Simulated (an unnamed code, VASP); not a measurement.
## CrCdC4N4 in VASP and in the unnamed code

```
Cr Cd C N
1.0
     6.21379    0.00000    0.00000
     0.00000    6.21379    0.00000
     0.00000    0.00000    6.21379
Cr Cd C N
1 1 4 4
Direct
  0.50000 0.50000 0.50000
  0.00000 0.00000 0.00000
  0.20592 0.20592 0.20592
  0.20592 0.79408 0.79408
  0.79408 0.20592 0.79408
  0.79408 0.79408 0.20592
  0.31453 0.31453 0.31453
  0.31453 0.68547 0.68547
  0.68547 0.31453 0.68547
  0.68547 0.68547 0.31453
```

Alike in both runs: functional PBE; k mesh 4 × 4 × 4; occupations gaussian, width 0.1 eV; collinear spin.

The unnamed code relaxed the structure, and its values are those at the end. VASP's run is a single point on that final structure, the one shown.

|  | VASP | unnamed code |
| --- | --- | --- |
| version | VASP 6.6.1 | unnamed code |
| potentials or method | VASP PAW PBE potentials, release 64 (Cr_pv, Cd, C, N) | scalar-relativistic, plane waves, PAW |
| plane-wave cutoff (eV) | 520 | 420 |
| valence electrons in the cell | 60 | 70 |

```csv
,VASP,unnamed code,unnamed code less VASP
gap on the k mesh at the Fermi level (eV),none,none,-
pressure (GPa),0.8,0.4,-0.46
rms of the force components (eV/Å),0.178,0.001,-0.1763
net moment per atom (μB),0.40,0.40,0.000
size of the moment on the site where the two differ most (μB),3.32,2.78,-0.544
```

Site moments also hang on the region over which each program counts them. A gap of «none» marks a metal or a gap that the smearing closes. VASP's potentials hold 60 valence electrons a cell and the unnamed code's 70, so a difference there can come from the potentials and not from the codes.

Noted on VASP's run: the standard files for N, O and F lose accuracy on very short bonds.

Run times:

- unnamed code: 67 s of wall time on 1 thread of an AMD EPYC 9R14 (Zen 4), started by `dft run input.yaml --threads 1 --pin off --max-ram 2560MiB --backend cpu --events-out ev --progress --plain --runs-dir out`.

Each run was timed once on a host shared with other jobs, which can slow it. The unnamed code's time covers its whole relaxation, of 6 steps. The unnamed code was a development build.
